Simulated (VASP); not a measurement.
Wanted: the native input for a VASP 6.6.1 run.

```
Task                   : single point
Functional             : PBEsol
Potentials or basis    : VASP PAW PBE potentials, release 64 (Hf_pv, N, C)
Cutoff                 : 520 eV
k mesh                 : 9 × 9 × 1
Occupations            : gaussian, width 0.1 eV
Spin                   : no spin polarisation
Dipole correction      : yes
Further INCAR settings : ALGO = Normal; EDIFF = 1e-06; NBANDS = 42; NELMDL = -8
```

The structure of Hf4CN4 lies in POSCAR:

```
Hf4CN4
1.0
    3.1830776023      0.0000000000      0.0000000000
    0.0000000000      3.1830776023      0.0000000000
    0.0000000000      0.0000000000     25.7523272730
Hf N C
4 4 1
Direct
    0.5000000000      0.5000000000      0.3300672560
    0.0000000000      0.0000000000      0.4174681241
    0.5000000000      0.5000000000      0.5047187379
    0.0000000000      0.0000000000      0.5887746984
    0.0000000000      0.0000000000      0.3300672560
    0.5000000000      0.5000000000      0.4174681241
    0.0000000000      0.0000000000      0.5058135820
    0.5000000000      0.5000000000      0.5949915616
    0.6666666667      0.8333333333      0.6509996449
```

The input as run:

INCAR

```
  ALGO = Normal
  DIPOL = 0.5 0.5 0.482
  EDIFF = 1E-6
  ENCUT = 520
  GGA = PS
  GGA_COMPAT = F
  IDIPOL = 3
  ISIF = 2
  ISMEAR = 0
  LASPH = T
  LCHARG = T
  LDIPOL = T
  LELF = T
  LREAL = F
  LVACPOTAV = T
  LVHAR = T
  LWAVE = F
  NBANDS = 42
  NELM = 120
  NELMDL = -8
  PREC = Accurate
  SIGMA = 0.1
```

KPOINTS

```
k-points
0
Gamma
  9 9 1
```

Potentials or basis: VASP PAW PBE potentials, release 64 (Hf_pv, N, C).

Run with:

```bash
$ cat potpaw_PBE.64/Hf_pv/POTCAR potpaw_PBE.64/N/POTCAR potpaw_PBE.64/C/POTCAR > POTCAR
$ mpirun -np 1 vasp_std > vasp.out
```

Results of the run:

```json
{"Largest force": "3.978 eV/Å", "Band gap on the k mesh": "zero (bands 32 and 33 overlap by 1.84 eV)"}
```

Caveat: the PAW data sets were made with another functional, which shifts forces and pressure a little; spin-orbit coupling is left out, which moves the levels of the heavy elements.

Wall time 25 min on 1 thread of Oxide Virtual Turin-like Processor, with other jobs on the host, peak memory 0.53 GiB.
